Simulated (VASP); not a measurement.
# WO: single point with r2SCAN+U

The system is WO.

```
W O
1.0
     0.00000    2.28150    2.28150
     2.28150    0.00000    2.28150
     4.56300    4.56300    0.00000
W O
2 2
Direct
  0.00000 0.00000 0.00000
  0.00000 0.00000 0.50000
  0.25000 0.25000 0.12500
  0.25000 0.25000 0.62500
```

- Program: VASP 6.6.1
- Task: single point
- Functional: r2SCAN
- Potentials or basis: VASP PAW PBE potentials, release 64 (W_sv, O)
- Cutoff: 520 eV
- k mesh: 10 × 10 × 5
- Occupations: gaussian, width 0.02 eV
- Spin: collinear spin
- Starting moments: [1.0, -1.0, 0.0, 0.0] μB
- Hubbard terms: W d U = 6.2 eV
- Dipole correction: no
- Further INCAR settings: ALGO = Normal; EDIFF = 1e-06; NBANDS = 32

```yaml
Pressure: 56.3 GPa
Band_gap_on_the_k_mesh: 1.06 eV
Net_moment: 0.00 μB per cell
Site_moments: W +1.73, -1.73; O +0.04, -0.04 μB
Valence_electrons_inside_the_program's_atomic_spheres: W 11.92; O 5.27
```

Stress tensor (GPa, compression positive):
```
56.31 -0.28  0.28
-0.28 56.31  0.28
 0.28  0.28 56.31
```

Levels at points of the mesh, in eV from the valence-band top:
Spin up:
| k point | band 16 | band 17 | band 18 | band 19 | band 20 | band 21 | band 22 | band 23 | band 24 | band 25 |
| --- | --- | --- | --- | --- | --- | --- | --- | --- | --- | --- |
| (0.00, 0.00, 0.00) | -8.68 | -3.14 | -3.14 | -3.12 | -0.46 | 3.37 | 3.37 | 3.65 | 3.92 | 3.92 |
| (0.50, 0.00, 0.00) | -7.40 | -2.73 | -2.48 | -2.46 | -0.45 | 2.64 | 3.18 | 3.39 | 3.64 | 4.13 |
Spin down:
| k point | band 16 | band 17 | band 18 | band 19 | band 20 | band 21 | band 22 | band 23 | band 24 | band 25 |
| --- | --- | --- | --- | --- | --- | --- | --- | --- | --- | --- |
| (0.00, 0.00, 0.00) | -8.68 | -3.14 | -3.14 | -3.12 | -0.46 | 3.37 | 3.37 | 3.65 | 3.92 | 3.92 |
| (0.50, 0.00, 0.00) | -7.40 | -2.73 | -2.48 | -2.46 | -0.45 | 2.64 | 3.18 | 3.39 | 3.64 | 4.13 |

Eigenvalues of the final occupation matrices:
```tsv
site	spin	trace	eigenvalues
site 1 d	1	2.51	0.29 0.29 0.30 0.81 0.81
site 1 d	2	0.81	0.05 0.05 0.23 0.23 0.24
site 2 d	1	0.81	0.05 0.05 0.23 0.23 0.24
site 2 d	2	2.51	0.29 0.29 0.30 0.81 0.81
```

Run time: 5.1 min on 1 thread of Intel(R) Xeon(R) Platinum 8488C (Sapphire Rapids), on a shared host, peak memory 0.28 GiB.

Caveat: the cell stands under pressure; the PAW data sets were made with another functional, which shifts forces and pressure a little; spin-orbit coupling is left out, which moves the levels of the heavy elements. A k mesh can miss the band edges.
